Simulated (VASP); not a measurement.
# Ca2B3 (P-3m1) in VASP: further runs

The runs below take Ca2B3 through single point, with PBE.

All numbers are computed with VASP 6.6.1; they aren't measurements. Logs are shortened: lines on timing, memory, paths and dates and some standing lists are left out, and cuts for length are marked.

### Step 1. The cell of the first run

It takes space group P-3m1 (No. 164, trigonal). Conventional cell: a = 3.257 Å, b = 3.257 Å, c = 8.698 Å, α = 90.00°, β = 90.00°, γ = 120.00°. Ca (site symmetry 3m) has 7 B at 2.58 to 3.06 Å and 6 Ca at 3.26 Å within 3.4 Å. Within 3.5 Å of B (site symmetry -3m) lie 6 Ca at 2.64 Å and 6 B at 3.26 Å. B (site symmetry 3m) has 3 B at 1.89 Å and 1 Ca at 2.58 Å within 2.6 Å.

### Step 2. Single point, PBE

File INCAR:

```
ALGO = Normal ; EDIFF = 1E-6
ENCUT = 500 ; GGA = PE
GGA_COMPAT = False ; ISIF = 2
ISMEAR = 0 ; LASPH = True
LCHARG = True ; LELF = True
LREAL = False ; LVHAR = True
LWAVE = False ; NBANDS = 22
NELM = 120 ; PREC = Accurate
SIGMA = 0.1
```

File KPOINTS:

```
k-points
0
Gamma
  6 6 4
```

File POSCAR:

```
Ca2B3
1.0
    3.2568075586      0.0000000000      0.0000000000
   -1.6284037793      2.8204780809      0.0000000000
    0.0000000000      0.0000000000      8.6979094935
Ca B
2 3
Direct
    0.3333333333      0.6666666667      0.2126279648
    0.6666666667      0.3333333333      0.7873720352
    0.0000000000      0.0000000000      0.0000000000
    0.3333333333      0.6666666667      0.5095597831
    0.6666666667      0.3333333333      0.4904402169
```

Potentials or basis: VASP PAW PBE potentials, release 64 (Ca_sv, B).

On the command line:

```sh
$ cat potpaw_PBE.64/Ca_sv/POTCAR potpaw_PBE.64/B/POTCAR > POTCAR
$ mpirun -np 1 vasp_std > vasp.out
```

OUTCAR:

```text
EDIFF = 1E-6
   ENCUT = 500
   GGA = PE
   ISIF = 2
   ISMEAR = 0
   LASPH = True
   LREAL = False
   NELM = 120
   PREC = Accurate

 ion  position               nearest neighbor table
   1  0.333  0.667  0.213-   4 2.58   3 2.64   3 2.64   3 2.64
   2  0.667  0.333  0.787-   5 2.58   3 2.64   3 2.64   3 2.64
   3  0.000  0.000  0.000-   1 2.64   2 2.64   1 2.64   2 2.64   2 2.64   1 2.64
   4  0.333  0.667  0.510-   5 1.89   5 1.89   5 1.89   1 2.58
   5  0.667  0.333  0.490-   4 1.89   4 1.89   4 1.89   2 2.58

  LATTYP: Found a hexagonal cell.
 ALAT       =     3.2568075586
 C/A-ratio  =     2.6706857366

  Lattice vectors:

 A1 = (   3.2568075586,   0.0000000000,   0.0000000000)
 A2 = (  -1.6284037793,   2.8204780809,   0.0000000000)
 A3 = (   0.0000000000,   0.0000000000,   8.6979094935)

Analysis of symmetry for initial positions (statically):
=====================================================================
 Subroutine PRICEL returns:
 Original cell was already a primitive cell.

 Routine SETGRP: Setting up the symmetry group for a
 hexagonal supercell.

 Subroutine GETGRP returns: Found 12 space group operations
 (whereof 12 operations were pure point group operations)
 out of a pool of 24 trial point group operations.

The static configuration has the point symmetry D_3d.

Analysis of symmetry for dynamics (positions and initial velocities):
=====================================================================
 Subroutine PRICEL returns:
 Original cell was already a primitive cell.

 Routine SETGRP: Setting up the symmetry group for a
 hexagonal supercell.

 Subroutine GETGRP returns: Found 12 space group operations
 (whereof 12 operations were pure point group operations)
 out of a pool of 24 trial point group operations.

The dynamic configuration has the point symmetry D_3d.

 Subroutine INISYM returns: Found 12 space group operations
 (whereof 12 operations are pure point group operations),
 and found     1 'primitive' translations

----------------------------------------------------------------------------------------

                                     Primitive cell

  volume of cell :      79.8969

  direct lattice vectors                    reciprocal lattice vectors
     3.256807559  0.000000000  0.000000000     0.307049152  0.177274911  0.000000000
    -1.628403779  2.820478081  0.000000000     0.000000000  0.354549821  0.000000000
     0.000000000  0.000000000  8.697909493     0.000000000  0.000000000  0.114970155

  length of vectors
     3.256807559  3.256807559  8.697909493     0.354549821  0.354549821  0.114970155

  position of ions in fractional coordinates (direct lattice)
     0.333333333  0.666666667  0.212627965
     0.666666667  0.333333333  0.787372035
     0.000000000  0.000000000  0.000000000
     0.333333333  0.666666667  0.509559783
     0.666666667  0.333333333  0.490440217

  ion indices of the primitive-cell ions
   primitive index   ion index
                 1           1
                 2           2
                 3           3
                 4           4
                 5           5

----------------------------------------------------------------------------------------

 KPOINTS: k-points

Automatic generation of k-mesh.
 Grid dimensions read from file:
 generate k-points for:    6    6    4

 Generating k-lattice:

  Cartesian coordinates                     Fractional coordinates (reciprocal lattice)
     0.051174859  0.029545818  0.000000000     0.166666667  0.000000000  0.000000000
     0.000000000  0.059091637  0.000000000     0.000000000  0.166666667  0.000000000
     0.000000000  0.000000000  0.028742539     0.000000000  0.000000000  0.250000000

  Length of vectors
     0.059091637  0.059091637  0.028742539

  Shift w.r.t. Gamma in fractional coordinates (k-lattice)
     0.000000000  0.000000000  0.000000000

 Subroutine IBZKPT returns following result:
 ===========================================

 Found     24 irreducible k-points:

 Following reciprocal coordinates:
            Coordinates               Weight
  0.000000  0.000000  0.000000      1.000000
  0.166667 -0.000000  0.000000      6.000000
  0.333333  0.000000  0.000000      6.000000
  0.500000 -0.000000  0.000000      3.000000
  0.166667  0.166667  0.000000      6.000000
  0.333333  0.166667  0.000000     12.000000
[... 16 lines left out ...]
  0.333333  0.166667  0.500000     12.000000
  0.333333  0.333333  0.500000      2.000000
   k-points           NKPTS =     24   k-points in BZ     NKDIM =     24   number of bands    NBANDS=     22
   number of dos      NEDOS =    301   number of ions     NIONS =      5
   total plane-waves  NPLWV =  36864
   dimension x,y,z NGX =    24 NGY =   24 NGZ =   64
   dimension x,y,z NGXF=    48 NGYF=   48 NGZF=  128
   ions per type =               2   3
   NGX,Y,Z   is equivalent  to a cutoff of  12.25, 12.25, 12.23 a.u.
   NGXF,Y,Z  is equivalent  to a cutoff of  24.50, 24.50, 24.47 a.u.
 SYSTEM =  unknown system
   PREC   = accura    normal or accurate (medium, high low for compatibility)
   ISTART =      0    job   : 0-new  1-cont  2-samecut
   ICHARG =      2    charge: 1-file 2-atom 10-const
   ISPIN  =      1    spin polarized calculation?
   LNONCOLLINEAR =      F non collinear calculations
   LSORBIT =      F    spin-orbit coupling
   LASPH  =      T    aspherical Exc in radial PAW
   ENCUT  =  500.0 eV  36.75 Ry    6.06 a.u.   5.94  5.94 15.86*2*pi/ulx,y,z
   NELM   =    120;   NELMIN=  2; NELMDL= -5     # of ELM steps
   EDIFF  = 0.1E-05   stopping-criterion for ELM
   LREAL  =      F    real-space projection
   EDIFFG = 0.1E-04   stopping-criterion for IOM
   NSW    =      0    number of steps for IOM
   IBRION =     -1    ionic relax: 0-MD 1-quasi-New 2-CG
   NFREE  =      0    steps in history (QN), initial steepest desc. (CG)
   ISIF   =      2    stress and relaxation
   ISYM   =      2    0-nonsym 1-usesym 2-fastsym
   POTIM  = 0.5000    time-step for ionic-motion
   TEBEG  =    0.0;   TEEND  =   0.0 temperature during run
   PSTRESS=    0.0 pullay stress
   NELECT =      29.0000    total number of electrons
   NUPDOWN=      -1.0000    fix difference up-down
   EMIN   =  10.00;   EMAX   =-10.00  energy-range for DOS
   EFERMI =   0.00;   METHOD = LEGACY
   ISMEAR =     0;   SIGMA  =   0.10  broadening in eV -4-tet -1-fermi 0-gaus
   EFERMI_NEDOS =   21; number of points for ismear=-14 and -15
   IALGO  =     38    algorithm
   IMIX   =      4    mixing-type and parameters
     AMIX     =   0.40;   BMIX     =  1.00
     AMIX_MAG =   1.60;   BMIX_MAG =  1.00
  volume/ion in A,a.u.               =      15.98       107.83
  Fermi-wavevector in a.u.,A,eV,Ry     =   1.167789  2.206801 18.554678  1.363730
  Thomas-Fermi vector in A             =   2.304284
   LORBIT       =      0    0 simple, 1 ext, 2 COOP (PROOUT), +10 PAW based schemes
   GGA     = PE    functional components
   LHFCALC =     F    Hartree Fock is set to
   AEXX    =    0.0000 exact exchange contribution
   IVDW    =     0    specifies the selected vdW correction
   LEPSILON=     F    determine dielectric tensor
   LRPA    =     F    only Hartree local field effects (RPA)
 non-spin polarized calculation
 Gauss-broadening in eV      SIGMA  =   0.10
  energy-cutoff  :      500.00
  volume of cell :       79.90
 maximum number of plane-waves:      2056
   NGX = 11   NGY = 11   NGZ = 31

 number of electron      28.9999999 magnetization

 Free energy of the ion-electron system (eV)
  ---------------------------------------------------
  ext. energy  EPLUGINS =         0.00000000
  ---------------------------------------------------
  free energy    TOTEN  =       -20.76972092 eV

  energy without entropy =      -20.76002097  energy(sigma->0) =      -20.76487095

 E-fermi :   3.5768     XC(G=0):  -9.8536

 val. band max:        3.5646699823   @ k =   0.1667   0.1667   0.2500
 cond. band min:       3.6046583176   @ k =   0.5000  -0.0000   0.5000
 fundamental gap:      0.0399883353
 Fermi energy:         3.5767998420

 k-point     1 :       0.0000    0.0000    0.0000
  band No.  band energies     occupation
      1     -36.7585      2.00000
      2     -36.7543      2.00000
      3     -17.8240      2.00000
      4     -17.7325      2.00000
      5     -17.5585      2.00000
      6     -17.5585      2.00000
[... 14 lines left out ...]
     21       8.3882      0.00000
     22       8.3882      0.00000

 k-point     2 :       0.1667   -0.0000    0.0000
  band No.  band energies     occupation
      1     -36.7342      2.00000
      2     -36.7305      2.00000
      3     -17.7889      2.00000
      4     -17.7296      2.00000
      5     -17.7250      2.00000
      6     -17.7052      2.00000
[... 14 lines left out ...]
     21       7.9145      0.00000
     22       8.5180      0.00000

 k-point     3 :       0.3333    0.0000    0.0000
  band No.  band energies     occupation
      1     -36.6850      2.00000
      2     -36.6826      2.00000
      3     -18.0620      2.00000
      4     -18.0534      2.00000
      5     -17.7027      2.00000
      6     -17.6713      2.00000
[... 14 lines left out ...]
     21       8.6033      0.00000
     22       8.7605      0.00000
[... 476 lines left out ...]
 k-point    23 :       0.3333    0.1667    0.5000
  band No.  band energies     occupation
      1     -36.6600      2.00000
      2     -36.6587      2.00000
      3     -18.1357      2.00000
      4     -18.1281      2.00000
      5     -17.7971      2.00000
      6     -17.7910      2.00000
[... 14 lines left out ...]
     21       7.8107      0.00000
     22       9.1572      0.00000

 k-point    24 :       0.3333    0.3333    0.5000
  band No.  band energies     occupation
      1     -36.6471      2.00000
      2     -36.6471      2.00000
      3     -18.0264      2.00000
      4     -18.0132      2.00000
      5     -18.0095      2.00000
      6     -18.0095      2.00000
[... 14 lines left out ...]
     21       7.2464      0.00000
     22       9.5811      0.00000

------------------------ aborting loop because EDIFF is reached ----------------------------------------

  FORCE on cell =-STRESS in cart. coord.  units (eV):
  Direction    XX          YY          ZZ          XY          YZ          ZX
  --------------------------------------------------------------------------------------
  -------------------------------------------------------------------------------------
  Total        0.1313816      0.1313816     -0.0586035      0.0000000      0.0000000      0.0000000
  in kB        2.6346045      2.6346045     -1.1751796      0.0000000      0.0000000      0.0000000
  external PRESSURE =       1.3646765 kB  Pullay stress =       0.0000000 kB

 VOLUME and BASIS-vectors are now :
 -----------------------------------------------------------------------------
  energy-cutoff  :      500.00
  volume of cell :       79.90
      direct lattice vectors                 reciprocal lattice vectors
     3.256807559  0.000000000  0.000000000     0.307049152  0.177274911  0.000000000
    -1.628403779  2.820478081  0.000000000     0.000000000  0.354549821  0.000000000
     0.000000000  0.000000000  8.697909493     0.000000000  0.000000000  0.114970155

 POSITION                                       TOTAL-FORCE (eV/Angst)
 -----------------------------------------------------------------------------------
     -0.00000      1.88032      1.84942         0.000000     -0.000000      0.001399
      1.62840      0.94016      6.84849        -0.000000      0.000000     -0.001399
      0.00000      0.00000      0.00000        -0.000000      0.000000      0.000000
     -0.00000      1.88032      4.43210         0.000000      0.000000      0.012731
      1.62840      0.94016      4.26580        -0.000000     -0.000000     -0.012731
 -----------------------------------------------------------------------------------
    total drift:                                0.000000     -0.000000      0.000000

  FREE ENERGIE OF THE ION-ELECTRON SYSTEM (eV)
  ---------------------------------------------------
  free  energy   TOTEN  =       -20.7697209249 eV

  energy  without entropy=      -20.7600209662  energy(sigma->0) =      -20.76487095
```

Run time: 41 s. Hardware: 1 thread of Intel Xeon 8481C, shared host; peak memory 0.19 GiB.

Results:

- Free energy: -20.7697 eV
- Pressure: 0.1 GPa
- Largest force: 0.013 eV/Å
- Band gap on the k mesh: zero (an odd number of electrons rules out a gap without spin polarisation)

Forces on the atoms (eV/Å):
```
Ca   0.000  0.000  0.001
Ca   0.000  0.000 -0.001
B    0.000  0.000  0.000
B    0.000  0.000  0.013
B    0.000  0.000 -0.013
```

Caveat: the k points lie up to 0.37 Å⁻¹ apart, too coarse for converged energies and pressures of a metal; an odd number of electrons without spin polarisation forces a metal; a magnetic or distorted state may lie lower.

### Step 3. Single point, PBE

This run uses another cell than the first one, of 15.94 Å³/atom.

File INCAR:

```
SYSTEM = Ca2B3
  PREC = Accurate
  ENCUT = 500
  EDIFF = 1E-6
  ISMEAR = 0
  SIGMA = 0.1
  LREAL = .FALSE.
  LASPH = .TRUE.
  NELM = 120
  ALGO = Normal
  ISIF = 2
  LWAVE = .FALSE.
  LCHARG = .FALSE.
  GGA = PE
  NBANDS = 22
  GGA_COMPAT = .FALSE.
```

File KPOINTS:

```
regular mesh
0
G
  12 12 4
  0 0 0
```

File POSCAR:

```
Ca2B3
1.0
    3.2615901250      0.0000000000      0.0000000000
   -1.6307950625      2.8246199050      0.0000000000
    0.0000000000      0.0000000000      8.6512995264
Ca B
2 3
Direct
    0.3333333333      0.6666666667      0.2142771748
    0.6666666667      0.3333333333      0.7857228252
    0.0000000000      0.0000000000      0.0000000000
    0.3333333333      0.6666666667      0.5099187266
    0.6666666667      0.3333333333      0.4900812734
```

Potentials or basis: VASP PAW PBE potentials, release 64 (Ca_sv, B).

On the command line:

```sh
$ cat potpaw_PBE.64/Ca_sv/POTCAR potpaw_PBE.64/B/POTCAR > POTCAR
$ mpirun -np 1 vasp_std > vasp.out
```

It took 2.3 min on 1 thread of Intel Xeon 8481C, shared host; peak memory 0.25 GiB.

It converged, with:

| Property | Result |
| --- | --- |
| Free energy | -20.7401 eV |
| Pressure | 0.2 GPa |
| Largest force | 0.006 eV/Å |
| Band gap on the k mesh | zero (an odd number of electrons rules out a gap without spin polarisation) |

Forces on the atoms (eV/Å):
```
Ca   0.000  0.000  0.000
Ca   0.000  0.000  0.000
B    0.000  0.000  0.000
B    0.000  0.000  0.006
B    0.000  0.000 -0.006
```

Stress tensor (GPa, compression positive):
```
0.10 0.00 0.00
0.00 0.10 0.00
0.00 0.00 0.27
```

Levels at points of the mesh, in eV from the Fermi level:
```
           k point  band 12  band 13  band 14  band 15  band 16  band 17  band 18  band 19
(0.00, 0.00, 0.00)    -1.25     0.24     1.11     1.11     2.54     2.54     3.21     3.94
(0.50, 0.00, 0.00)    -2.15    -0.86    -0.63    -0.57     0.93     1.10     1.91     2.63
(0.00, 0.00, 0.50)    -2.32     0.89     1.08     1.08     2.65     2.65     3.03     3.82
(0.50, 0.00, 0.50)    -2.22    -1.02    -0.85     0.20     0.79     0.94     1.82     2.45
```

Caveat: an odd number of electrons without spin polarisation forces a metal; a magnetic or distorted state may lie lower.

### Step 4. Single point, PBE

This run uses another cell than the first one, of 14.83 Å³/atom.

File INCAR:

```
SYSTEM = Ca2B3
PREC = Accurate ; ENCUT = 500
EDIFF = 1E-6 ; ISMEAR = 0
SIGMA = 0.1 ; LREAL = .False.
LASPH = .True. ; NELM = 120
ALGO = Normal ; ISIF = 2
LWAVE = .False. ; LCHARG = .True.
GGA = PE ; LELF = .True.
LVHAR = .True. ; NBANDS = 22
GGA_COMPAT = .False.
```

File KPOINTS:

```
Automatic mesh
0
Gamma
  6 6 4
  0 0 0
```

File POSCAR:

```
Ca2B3
1.0
    3.8040112239      0.0000000000      0.0000000000
   -1.9020056120      3.2943703562      0.0000000000
    0.0000000000      0.0000000000      5.9184235540
Ca B
2 3
Direct
    0.3333333333      0.6666666667      0.2450000000
    0.6666666667      0.3333333333      0.7550000000
    0.0000000000      0.0000000000      0.0000000000
    0.3333333333      0.6666666667      0.6450000000
    0.6666666667      0.3333333333      0.3550000000
```

On the command line:

```sh
$ cat potpaw_PBE.64/Ca_sv/POTCAR potpaw_PBE.64/B/POTCAR > POTCAR
$ mpirun -np 1 vasp_std > vasp.out
```

Run time: 20 s. Hardware: 1 thread of Intel Xeon 8481C, shared host; peak memory 0.2 GiB.

It converged, with:

```yaml
Free_energy: -14.8751 eV
Pressure: 19.0 GPa
Largest_force: 2.583 eV/Å
Band_gap_on_the_k_mesh: zero (an odd number of electrons rules out a gap without spin polarisation)
```

Forces in eV/Å, atoms in the order of the input:
```
Ca   0.000  0.000 -2.583
Ca   0.000  0.000  2.583
B    0.000  0.000  0.000
B    0.000  0.000 -1.025
B    0.000  0.000  1.025
```

Stress tensor (GPa, compression positive):
```
25.25  0.00  0.00
 0.00 25.25  0.00
 0.00  0.00  6.52
```

Levels at points of the mesh, in eV from the Fermi level:
| k point | band 11 | band 12 | band 13 | band 14 | band 15 | band 16 | band 17 | band 18 |
| --- | --- | --- | --- | --- | --- | --- | --- | --- |
| (0.00, 0.00, 0.00) | -4.46 | -0.31 | -0.31 | -0.11 | -0.11 | 0.53 | 1.67 | 3.02 |
| (0.50, 0.00, 0.00) | -4.46 | -1.70 | -1.37 | -0.64 | -0.07 | 0.69 | 1.59 | 2.72 |
| (0.00, 0.00, 0.50) | -2.56 | -1.74 | -0.89 | -0.89 | 0.70 | 0.70 | 2.70 | 2.70 |
| (0.50, 0.00, 0.50) | -4.47 | -3.02 | -0.71 | -0.40 | -0.05 | 0.61 | 1.84 | 2.07 |

Caveat: the stress differs along the axes, from 7 to 25 GPa; an odd number of electrons without spin polarisation forces a metal; a magnetic or distorted state may lie lower.

### Step 5. Summary

| cell | k mesh | gap on the mesh (eV) | pressure (GPa) | largest force (eV/Å) |
| --- | --- | --- | --- | --- |
| a = 3.257, b = 3.257, c = 8.698 Å, angles 90.0, 90.0, 120.0°, 5 atoms, atomic positions A | 6 × 6 × 4 | none | 0.1 | 0.01 |
| a = 3.262, b = 3.262, c = 8.651 Å, angles 90.0, 90.0, 120.0°, 5 atoms, atomic positions B | 12 × 12 × 4 | none | 0.2 | 0.01 |
| a = 3.804, b = 3.804, c = 5.918 Å, angles 90.0, 90.0, 120.0°, 5 atoms, atomic positions C | 6 × 6 × 4 | none | 19.0 | 2.58 |

Alike in all rows: task single point; level PBE; potentials or basis VASP PAW PBE potentials, release 64 (Ca_sv, B); no spin polarisation; cutoff (eV) 500; smearing gaussian 0.1 eV.

Caveats: some runs use coarse meshes; an odd number of electrons without spin polarisation forces a metal; a magnetic or distorted state may lie lower; the stress differs along the axes, from 7 to 25 GPa (at least some runs).

Total energies depend on the potentials used, so only differences within one code and one set of settings carry meaning.

The gap in the log of VASP goes by the Fermi energy; the results here count the filled bands.